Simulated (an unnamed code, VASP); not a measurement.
# Ti3Si2: VASP beside the unnamed code

```
CELL_PARAMETERS angstrom
4.30899 0.00000 0.00000
-2.15449 3.73169 0.00000
0.00000 0.00000 5.43590
ATOMIC_POSITIONS crystal
Ti 0.00000 0.00000 0.75958
Ti 0.00000 0.00000 0.24042
Ti 0.66667 0.33333 0.00000
Si 0.66667 0.33333 0.50000
Si 0.33333 0.66667 0.00000
```

Change from the starting cell: species swapped into the Fe3Ge2 type (P-6m2, No. 187).

Alike in both runs: task single point; functional PBE; k mesh 6 × 6 × 4; occupations gaussian, width 0.1 eV; collinear spin.

|  | VASP | unnamed code |
| --- | --- | --- |
| version | VASP 6.6.1 | unnamed code |
| potentials or method | VASP PAW PBE potentials, release 64 (Ti_sv, Si) | scalar-relativistic, plane waves, PAW |
| plane-wave cutoff (eV) | 520 | 420 |
| valence electrons in the cell | 44 | 44 |

```csv
,VASP,unnamed code,unnamed code less VASP
gap on the k mesh at the Fermi level (eV),none,none,-
pressure (GPa),0.0,0.0,+0.09
rms of the force components (eV/Å),0.017,0.014,-0.0024
net moment per atom (μB),0.10,0.10,-0.001
size of the moment on the site where the two differ most (μB),0.17,0.15,-0.021
```

Site moments also hang on the region over which each program counts them. Atom by atom the forces differ by 0.002 eV/Å (rms over components). A gap of «none» marks a metal or a gap that the smearing closes.

How long it took:

|  | VASP | unnamed code |
| --- | --- | --- |
| wall time | not given | 36 s |
| run on | 1 core | 1 thread |
| processor | Intel Xeon Platinum 8259CL (Skylake/Cascade Lake) | Intel Xeon at 2.5 GHz (Skylake/Cascade Lake) |
| launch command | `mpirun -np 1 vasp_std > vasp.out` | `dft run input.yaml --threads 1 --pin off --max-ram 2560MiB --backend cpu --events-out ev --progress --plain --runs-dir out` |

Each time is that of a single run on a shared host, so it is rough. A run may also have computed things that aren't shown. The unnamed code was a development build. These times show the scale of the cost.
